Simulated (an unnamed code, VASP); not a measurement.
## MgS: VASP beside the unnamed code

INCAR

```
SYSTEM = MgS
PREC     = Accurate       ! precision mode
ENCUT    = 600            ! plane-wave cutoff, eV
EDIFF    = 1E-7           ! SCF threshold, eV
ISMEAR   = 0              ! smearing method
SIGMA    = 0.1            ! smearing width, eV
LREAL    = .FALSE.        ! projectors in reciprocal space
LASPH    = .TRUE.         ! aspherical terms in the spheres
NELM     = 80             ! most SCF steps
ALGO     = Normal         ! electronic algorithm
ISIF     = 3              ! what is computed and relaxed
LWAVE    = .FALSE.        ! write WAVECAR
LCHARG   = .FALSE.        ! write CHGCAR
GGA      = PE             ! functional
IBRION   = 2              ! ionic algorithm
NSW      = 90             ! ionic steps
EDIFFG   = -0.04          ! ionic threshold
```

File KPOINTS:

```
Automatic mesh
0
G
  6 6 6
  0 0 0
```

Contents of POSCAR:

```
MgS
1.0
    3.4745080900      0.0000000000      0.0000000000
    0.0000000000      3.4745080900      0.0000000000
    0.0000000000      0.0000000000      3.4745080900
Mg S
1 1
Direct
    0.0000000000      0.0000000000      0.0000000000
    0.5000000000      0.5000000000      0.5000000000
```

Input for the unnamed code:

```yaml
crystal:
  lattice:
    - [3.47450809, 0.0, 0.0]
    - [0.0, 3.47450809, 0.0]
    - [0.0, 0.0, 3.47450809]
  atoms:
    - { symbol: Mg, position: [0.0, 0.0, 0.0] }
    - { symbol: S, position: [0.5, 0.5, 0.5] }
basis:
  ecutwfc: 420
kpoints:
  mp_grid: { grid: [6, 6, 6] }
hamiltonian:
  xc: pbe
scf:
  occupations: { method: gaussian, width: 0.1 }
  lower_state_search: "off"
output:
  forces: true
  stress: true
  eigenvalues: true
relax:
  adjacent_minimum: "off"
  f_tol: 0.04
  max_steps: 70
  cell: { stress_tol: 0.4 }
```

Change from the starting cell: species swapped into the HfRh type (Pm-3m, No. 221).

Alike in both runs: task relaxation of cell and atoms; functional PBE; k mesh 6 × 6 × 6; occupations gaussian, width 0.1 eV; no spin polarisation.

|  | VASP | unnamed code |
| --- | --- | --- |
| version | VASP 6.6.1 | unnamed code |
| potentials or method | VASP PAW PBE potentials, release 64 (Mg, S), cutoff 600 eV | scalar-relativistic, plane waves, PAW |
| valence electrons in the cell | 8 | 16 |

```tsv
	VASP	unnamed code	unnamed code less VASP
gap on the k mesh at the Fermi level, each at its own relaxed structure (eV)	none	none	-
relaxed volume (Å³/atom)	17.47	17.53	+0.063
relaxed cell length with the largest relative difference (Å)	3.269	3.273	+0.0039
```

A gap of «none» marks a metal or a gap that the smearing closes. VASP's potentials hold 8 valence electrons a cell and the unnamed code's 16, so a difference there can come from the potentials and not from the codes.

Noted on VASP's run: the volume moved by over 15 %.

Run times:

- unnamed code: 8.9 s of wall time on 1 thread of an Intel Xeon at 2.5 GHz (Skylake/Cascade Lake), started by `dft run input.yaml --threads 1 --pin off --max-ram 2560MiB --backend cpu --events-out ev --progress --plain --runs-dir out`.

Each time is that of a single run on a shared host, so it is rough. The unnamed code's time covers its whole relaxation, of 5 steps. The unnamed code was a development build.
